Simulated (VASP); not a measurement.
Input of a VASP 6.6.1 run:

Contents of INCAR:

```
SYSTEM = Lu
ALGO     = Normal         ! electronic algorithm
EDIFF    = 1E-6           ! SCF threshold, eV
ENCUT    = 600            ! plane-wave cutoff, eV
GGA      = PE             ! functional
GGA_COMPAT= .FALSE.      
ISIF     = 2              ! what is computed and relaxed
ISMEAR   = 0              ! smearing method
LASPH    = .TRUE.         ! aspherical terms in the spheres
LCHARG   = .FALSE.        ! write CHGCAR
LREAL    = .FALSE.        ! projectors in reciprocal space
LWAVE    = .FALSE.        ! write WAVECAR
NBANDS   = 18             ! bands
NELM     = 120            ! most SCF steps
PREC     = Accurate       ! precision mode
SIGMA    = 0.05           ! smearing width, eV
```

KPOINTS

```
k-points
0
G
  8 8 8
  0 0 0
```

File POSCAR:

```
Lu
1.0
    0.0000000000      2.4494204477      2.4494204477
    2.4494204477      0.0000000000      2.4494204477
    2.4494204477      2.4494204477      0.0000000000
Lu
1
Direct
    0.0000000000      0.0000000000      0.0000000000
```

Potentials or basis: VASP PAW PBE potentials, release 64 (Lu).

Command:

```bash
$ cat potpaw_PBE.64/Lu/POTCAR > POTCAR
$ mpirun -np 1 vasp_std > vasp.out
```

(1) Estimate the pressure.

(2) What does it give for the band gap on the k mesh?

## Answers

(1) -1.0 GPa.

(2) zero (an odd number of electrons rules out a gap without spin polarisation).

Caveat: spin-orbit coupling is left out, which moves the levels of the heavy elements.

Time and hardware: the PBE single point behind this took 15 s of wall time on one MPI rank of Intel Xeon (Emerald Rapids). The host was shared with other jobs, which can slow a run.
